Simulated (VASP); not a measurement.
# TiAl3 (I4mm) in VASP: single point with r2SCAN

Aim: the single point of TiAl3 with r2SCAN.

Everything below comes from runs of VASP 6.6.1. Logs are shortened: lines on timing, memory, paths and dates and some standing lists are left out, and cuts for length are marked.

## (1) The cell of the first run

Symmetry: I4mm, No. 107, tetragonal system. Conventional cell: a = 3.824 Å, b = 3.824 Å, c = 8.564 Å, α = 90.00°, β = 90.00°, γ = 90.00°. Ti (site symmetry 4mm) has 12 Al at 2.71 to 2.87 Å within 3.6 Å. Within 3.6 Å of Al (site symmetry 4mm) lie 4 Ti at 2.71 Å and 8 Al at 2.72 to 3.02 Å. Within 3.6 Å of Al (site symmetry 2mm) lie 8 Al at 2.70 to 3.02 Å and 4 Ti at 2.87 Å.

## (2) Single point, r2SCAN (atom 2 (Al) moved -0.200 Å along Cartesian [0 0 1])

Input file POSCAR:

```
TiAl3
1.0
   -1.9120003552      1.9120003552      4.2819150380
    1.9120003552     -1.9120003552      4.2819150380
    1.9120003552      1.9120003552     -4.2819150380
Ti Al
1 3
Direct
    0.0000000000      0.0000000000      0.0000000000
    0.4766459635      0.4766459635      0.0000000000
    0.7500000000      0.2500000000      0.5000000000
    0.2500000000      0.7500000000      0.5000000000
```

Input file INCAR.step1:

```
ALGO     = Normal         # electronic algorithm
EDIFF    = 1E-4           # SCF threshold, eV
ENCUT    = 520            # plane-wave cutoff, eV
GGA      = PE             # functional
ISMEAR   = 0              # smearing method
LASPH    = T              # aspherical terms in the spheres
LCHARG   = F              # write CHGCAR
LREAL    = F              # projectors in reciprocal space
LWAVE    = T              # write WAVECAR
NBANDS   = 18             # bands
NELM     = 80             # most SCF steps
PREC     = Accurate       # precision mode
SIGMA    = 0.15           # smearing width, eV
```

Input file INCAR.step2:

```
ALGO     = Normal         # electronic algorithm
EDIFF    = 1E-6           # SCF threshold, eV
ENCUT    = 520            # plane-wave cutoff, eV
ISIF     = 2              # what is computed and relaxed
ISMEAR   = 0              # smearing method
ISTART   = 1            
LASPH    = T              # aspherical terms in the spheres
LCHARG   = F              # write CHGCAR
LMIXTAU  = T            
LREAL    = F              # projectors in reciprocal space
LWAVE    = F              # write WAVECAR
METAGGA  = R2SCAN         # meta-GGA
NBANDS   = 18             # bands
NELM     = 80             # most SCF steps
PREC     = Accurate       # precision mode
SIGMA    = 0.15           # smearing width, eV
```

Input file KPOINTS:

```
k-points
0
Gamma
  18 18 18
```

Potentials or basis: VASP PAW PBE potentials, release 64 (Ti_sv, Al).

Started as:

```
> cat potpaw_PBE.64/Ti_sv/POTCAR potpaw_PBE.64/Al/POTCAR > POTCAR
> cp INCAR.step1 INCAR
> mpirun -np 1 vasp_std > vasp.out
> cp INCAR.step2 INCAR
> mpirun -np 1 vasp_std > vasp.out
```

OUTCAR:

```text
EDIFF = 1E-6
   ENCUT = 520
   ISIF = 2
   ISMEAR = 0
   ISTART = 1
   LASPH = T
   LREAL = F
   METAGGA = R2SCAN
   NELM = 80
   PREC = Accurate

 ion  position               nearest neighbor table
   1  0.000  0.000  0.000-   2 2.71   2 2.71   2 2.71   2 2.71   4 2.87   3 2.87   4 2.87   4 2.87
                             3 2.87   3 2.87   4 2.87   3 2.87
   2  0.477  0.477  0.000-   1 2.71   1 2.71   1 2.71   1 2.71   4 2.72   3 2.72   4 2.72   3 2.72
                             3 3.02   4 3.02   3 3.02   4 3.02
   3  0.750  0.250  0.500-   4 2.70   4 2.70   4 2.70   4 2.70   2 2.72   2 2.72   1 2.87   1 2.87
                             1 2.87   1 2.87   2 3.02   2 3.02
   4  0.250  0.750  0.500-   3 2.70   3 2.70   3 2.70   3 2.70   2 2.72   2 2.72   1 2.87   1 2.87
                             1 2.87   1 2.87   2 3.02   2 3.02

  LATTYP: Found a body centered tetragonal cell.
 ALAT       =     3.8240007104
 C/A-ratio  =     2.2394948967

  Lattice vectors:

 A1 = (  -1.9120003552,   1.9120003552,   4.2819150380)
 A2 = (   1.9120003552,  -1.9120003552,   4.2819150380)
 A3 = (   1.9120003552,   1.9120003552,  -4.2819150380)

Analysis of symmetry for initial positions (statically):
=====================================================================
 Subroutine PRICEL returns:
 Original cell was already a primitive cell.

 Routine SETGRP: Setting up the symmetry group for a
 body centered tetragonal supercell.

 Subroutine GETGRP returns: Found  8 space group operations
 (whereof  8 operations were pure point group operations)
 out of a pool of 16 trial point group operations.

The static configuration has the point symmetry C_4v.

Analysis of symmetry for dynamics (positions and initial velocities):
=====================================================================
 Subroutine PRICEL returns:
 Original cell was already a primitive cell.

 Routine SETGRP: Setting up the symmetry group for a
 body centered tetragonal supercell.

 Subroutine GETGRP returns: Found  8 space group operations
 (whereof  8 operations were pure point group operations)
 out of a pool of 16 trial point group operations.

The dynamic configuration has the point symmetry C_4v.

 Subroutine INISYM returns: Found  8 space group operations
 (whereof  8 operations are pure point group operations),
 and found     1 'primitive' translations

----------------------------------------------------------------------------------------

                                     Primitive cell

  volume of cell :      62.6144

  direct lattice vectors                    reciprocal lattice vectors
    -1.912000355  1.912000355  4.281915038     0.000000000  0.261506228  0.116770182
     1.912000355 -1.912000355  4.281915038     0.261506228  0.000000000  0.116770182
     1.912000355  1.912000355 -4.281915038     0.261506228  0.261506228  0.000000000

  length of vectors
     5.064216337  5.064216337  5.064216337     0.286392707  0.286392707  0.369825654

  position of ions in fractional coordinates (direct lattice)
     0.000000000  0.000000000  0.000000000
     0.476645963  0.476645963  0.000000000
     0.750000000  0.250000000  0.500000000
     0.250000000  0.750000000  0.500000000

  ion indices of the primitive-cell ions
   primitive index   ion index
                 1           1
                 2           2
                 3           3
                 4           4

----------------------------------------------------------------------------------------

 KPOINTS: k-points

Automatic generation of k-mesh.
 Grid dimensions read from file:
 generate k-points for:   18   18   18

 Generating k-lattice:

  Cartesian coordinates                     Fractional coordinates (reciprocal lattice)
     0.000000000  0.014528124  0.006487232     0.055555556 -0.000000000  0.000000000
     0.014528124  0.000000000  0.006487232    -0.000000000  0.055555556  0.000000000
     0.014528124  0.014528124  0.000000000     0.000000000  0.000000000  0.055555556

  Length of vectors
     0.015910706  0.015910706  0.020545870

  Shift w.r.t. Gamma in fractional coordinates (k-lattice)
     0.000000000  0.000000000  0.000000000

 Subroutine IBZKPT returns following result:
 ===========================================

 Found    480 irreducible k-points:

 Following reciprocal coordinates:
            Coordinates               Weight
  0.000000  0.000000  0.000000      1.000000
  0.055556  0.000000  0.000000      8.000000
  0.111111  0.000000  0.000000      8.000000
  0.166667  0.000000  0.000000      8.000000
  0.222222  0.000000 -0.000000      8.000000
  0.277778  0.000000 -0.000000      8.000000
[... 16 lines left out ...]
 -0.277778  0.055556 -0.000000     16.000000
 -0.222222  0.055556  0.000000     16.000000
 [... further k-points ...]
   k-points           NKPTS =    480   k-points in BZ     NKDIM =    480   number of bands    NBANDS=     18
   number of dos      NEDOS =    301   number of ions     NIONS =      4
   total plane-waves  NPLWV =  64000
   dimension x,y,z NGX =    40 NGY =   40 NGZ =   40
   dimension x,y,z NGXF=    80 NGYF=   80 NGZF=   80
   ions per type =               1   3
   NGX,Y,Z   is equivalent  to a cutoff of  13.13, 13.13, 13.13 a.u.
   NGXF,Y,Z  is equivalent  to a cutoff of  26.26, 26.26, 26.26 a.u.
 SYSTEM =  unknown system
   PREC   = accura    normal or accurate (medium, high low for compatibility)
   ISTART =      1    job   : 0-new  1-cont  2-samecut
   ICHARG =      0    charge: 1-file 2-atom 10-const
   ISPIN  =      1    spin polarized calculation?
   LNONCOLLINEAR =      F non collinear calculations
   LSORBIT =      F    spin-orbit coupling
   LASPH  =      T    aspherical Exc in radial PAW
   ENCUT  =  520.0 eV  38.22 Ry    6.18 a.u.   9.42  9.42  9.42*2*pi/ulx,y,z
   NELM   =     80;   NELMIN=  2; NELMDL=  0     # of ELM steps
   EDIFF  = 0.1E-05   stopping-criterion for ELM
   LREAL  =      F    real-space projection
[... 7 lines left out ...]
   TEBEG  =    0.0;   TEEND  =   0.0 temperature during run
   PSTRESS=    0.0 pullay stress
   NELECT =      21.0000    total number of electrons
   NUPDOWN=      -1.0000    fix difference up-down
   EMIN   =  10.00;   EMAX   =-10.00  energy-range for DOS
   EFERMI =   0.00;   METHOD = LEGACY
   ISMEAR =     0;   SIGMA  =   0.15  broadening in eV -4-tet -1-fermi 0-gaus
   EFERMI_NEDOS =   21; number of points for ismear=-14 and -15
   IALGO  =     38    algorithm
   IMIX   =      4    mixing-type and parameters
     AMIX     =   0.40;   BMIX     =  1.00
     AMIX_MAG =   1.60;   BMIX_MAG =  1.00
  volume/ion in A,a.u.               =      15.65       105.64
  Fermi-wavevector in a.u.,A,eV,Ry     =   1.137426  2.149424 17.602383  1.293739
  Thomas-Fermi vector in A             =   2.274131
   LORBIT       =      0    0 simple, 1 ext, 2 COOP (PROOUT), +10 PAW based schemes
   METAGGA = R2SCAN    functional components
   LHFCALC =     F    Hartree Fock is set to
   AEXX    =    0.0000 exact exchange contribution
   IVDW    =     0    specifies the selected vdW correction
   LEPSILON=     F    determine dielectric tensor
   LRPA    =     F    only Hartree local field effects (RPA)
 non-spin polarized calculation
 Gauss-broadening in eV      SIGMA  =   0.15
  energy-cutoff  :      520.00
  volume of cell :       62.61
 maximum number of plane-waves:      1703
 NGX is ok and might be reduce to    40

 number of electron      20.9999999 magnetization

 Free energy of the ion-electron system (eV)
  ---------------------------------------------------
  ext. energy  EPLUGINS =         0.00000000
  ---------------------------------------------------
  free energy    TOTEN  =       -34.83055566 eV

  energy without entropy =      -34.81213415  energy(sigma->0) =      -34.82134490

 E-fermi :   8.3479     XC(G=0): -11.5466

 val. band max:        8.3478587591   @ k =  -0.4444  -0.4444   0.1667
 cond. band min:       8.3491831963   @ k =  -0.1667  -0.2222   0.0556
 fundamental gap:      0.0013244372
 Fermi energy:         8.3478696930

 k-point     1 :       0.0000    0.0000    0.0000
  band No.  band energies     occupation
      1     -50.4785      2.00000
      2     -25.7473      2.00000
      3     -25.7473      2.00000
      4     -25.6797      2.00000
      5      -2.4243      2.00000
      6       5.3688      2.00000
[... 10 lines left out ...]
     17      12.3870      0.00000
     18      12.4242      0.00000

 k-point     2 :       0.0556    0.0000    0.0000
  band No.  band energies     occupation
      1     -50.4784      2.00000
      2     -25.7482      2.00000
      3     -25.7472      2.00000
      4     -25.6797      2.00000
      5      -2.3837      2.00000
      6       5.0837      2.00000
[... 10 lines left out ...]
     17      12.4168      0.00000
     18      12.6349      0.00000

 k-point     3 :       0.1111    0.0000    0.0000
  band No.  band energies     occupation
      1     -50.4783      2.00000
      2     -25.7508      2.00000
      3     -25.7470      2.00000
      4     -25.6796      2.00000
      5      -2.2622      2.00000
      6       4.7564      2.00000
[... 10 lines left out ...]
     17      12.4551      0.00000
     18      13.2122      0.00000

 k-point     4 :       0.1667    0.0000    0.0000
  band No.  band energies     occupation
      1     -50.4781      2.00000
      2     -25.7548      2.00000
      3     -25.7467      2.00000
      4     -25.6794      2.00000
      5      -2.0610      2.00000
      6       4.4231      2.00000
[... 10 lines left out ...]
     17      12.5678      0.00000
     18      13.9715      0.00000

 k-point     5 :       0.2222    0.0000   -0.0000
  band No.  band energies     occupation
      1     -50.4779      2.00000
      2     -25.7597      2.00000
      3     -25.7464      2.00000
      4     -25.6792      2.00000
      5      -1.7821      2.00000
      6       4.0160      2.00000
[... 10 lines left out ...]
     17      12.8353      0.00000
     18      14.4179      0.00000

 k-point     6 :       0.2778    0.0000   -0.0000
  band No.  band energies     occupation
      1     -50.4776      2.00000
      2     -25.7650      2.00000
      3     -25.7461      2.00000
      4     -25.6789      2.00000
      5      -1.4283      2.00000
      6       3.4581      2.00000
[... 307 lines left out ...]
 k-point    21 :      -0.3889    0.0556   -0.0000
  band No.  band energies     occupation
      1     -50.4772      2.00000
      2     -25.7737      2.00000
      3     -25.7463      2.00000
      4     -25.6783      2.00000
      5      -0.5597      2.00000
      6       2.2237      2.00000
[... 10 lines left out ...]
     17      13.5313      0.00000
     18      14.0685      0.00000

 k-point    22 :      -0.3333    0.0556    0.0000
  band No.  band energies     occupation
      1     -50.4774      2.00000
      2     -25.7697      2.00000
      3     -25.7466      2.00000
      4     -25.6785      2.00000
      5      -1.0385      2.00000
      6       2.9324      2.00000
[... 10 lines left out ...]
     17      13.3936      0.00000
     18      13.7362      0.00000

 k-point    23 :      -0.2778    0.0556   -0.0000
  band No.  band energies     occupation
      1     -50.4776      2.00000
      2     -25.7649      2.00000
      3     -25.7469      2.00000
      4     -25.6787      2.00000
      5      -1.4519      2.00000
      6       3.6253      2.00000
[... 10 lines left out ...]
     17      12.9817      0.00000
     18      13.7821      0.00000

 k-point    24 :      -0.2222    0.0556    0.0000
  band No.  band energies     occupation
      1     -50.4778      2.00000
      2     -25.7596      2.00000
      3     -25.7473      2.00000
      4     -25.6790      2.00000
      5      -1.7936      2.00000
      6       4.2427      2.00000
[... 10 lines left out ...]
     17      12.9041      0.00000
     18      14.0861      0.00000

 [... further k-points ...]
[... 5 lines left out ...]
  --------------------------------------------------------------------------------------
  -------------------------------------------------------------------------------------
  Total        0.1975878      0.1975878      0.2547299      0.0000000      0.0000000      0.0000000
  in kB        5.0558802      5.0558802      6.5180330      0.0000000      0.0000000      0.0000000
  external PRESSURE =       5.5432645 kB  Pullay stress =       0.0000000 kB

 VOLUME and BASIS-vectors are now :
 -----------------------------------------------------------------------------
  energy-cutoff  :      520.00
  volume of cell :       62.61
      direct lattice vectors                 reciprocal lattice vectors
    -1.912000355  1.912000355  4.281915038     0.000000000  0.261506228  0.116770182
     1.912000355 -1.912000355  4.281915038     0.261506228  0.000000000  0.116770182
     1.912000355  1.912000355 -4.281915038     0.261506228  0.261506228  0.000000000

 POSITION                                       TOTAL-FORCE (eV/Angst)
 -----------------------------------------------------------------------------------
      0.00000      0.00000      0.00000        -0.000000     -0.000000      0.045076
      0.00000      0.00000      4.08192         0.000000      0.000000      0.870628
      0.00000      1.91200      2.14096         0.000000     -0.000000     -0.457852
      1.91200      0.00000      2.14096        -0.000000      0.000000     -0.457852
 -----------------------------------------------------------------------------------
    total drift:                                0.000000      0.000000     -0.000604

  FREE ENERGIE OF THE ION-ELECTRON SYSTEM (eV)
  ---------------------------------------------------
  free  energy   TOTEN  =       -34.8305556579 eV

  energy  without entropy=      -34.8121341487  energy(sigma->0) =      -34.82134490
```

It took 30 min on 1 thread of AMD EPYC 9R45 (Zen 5), shared host; peak memory 0.61 GiB.

What came out:

```
Free energy            : -34.8306 eV
Pressure               : 0.6 GPa
Largest force          : 0.871 eV/Å
Band gap on the k mesh : zero (an odd number of electrons rules out a gap without spin polarisation)
```

Forces in eV/Å, atoms in the order of the input:
```
Ti   0.000  0.000  0.045
Al   0.000  0.000  0.871
Al   0.000  0.000 -0.458
Al   0.000  0.000 -0.458
```

Levels at points of the mesh, in eV from the Fermi level:
```tsv
k point	band 7	band 8	band 9	band 10	band 11	band 12	band 13	band 14	band 15	band 16
(0.00, 0.00, 0.00)	-2.84	-1.45	-1.39	-1.39	0.88	1.82	1.82	2.11	2.83	4.04
(0.50, 0.00, 0.00)	-3.85	-3.13	-1.15	-0.27	0.54	2.07	2.10	2.80	3.38	4.68
(0.50, 0.50, 0.00)	-4.67	-4.11	-2.92	-2.36	-1.04	1.96	2.23	2.77	3.08	3.45
(0.50, 0.50, 0.50)	-2.05	-1.12	-1.12	-0.30	0.80	0.80	1.02	3.19	5.20	6.47
```

Caveat: the cell differs from its parent crystal (atom 2 (Al) moved -0.200 Å along Cartesian [0 0 1]); the PAW data sets were made with another functional, which shifts forces and pressure a little.
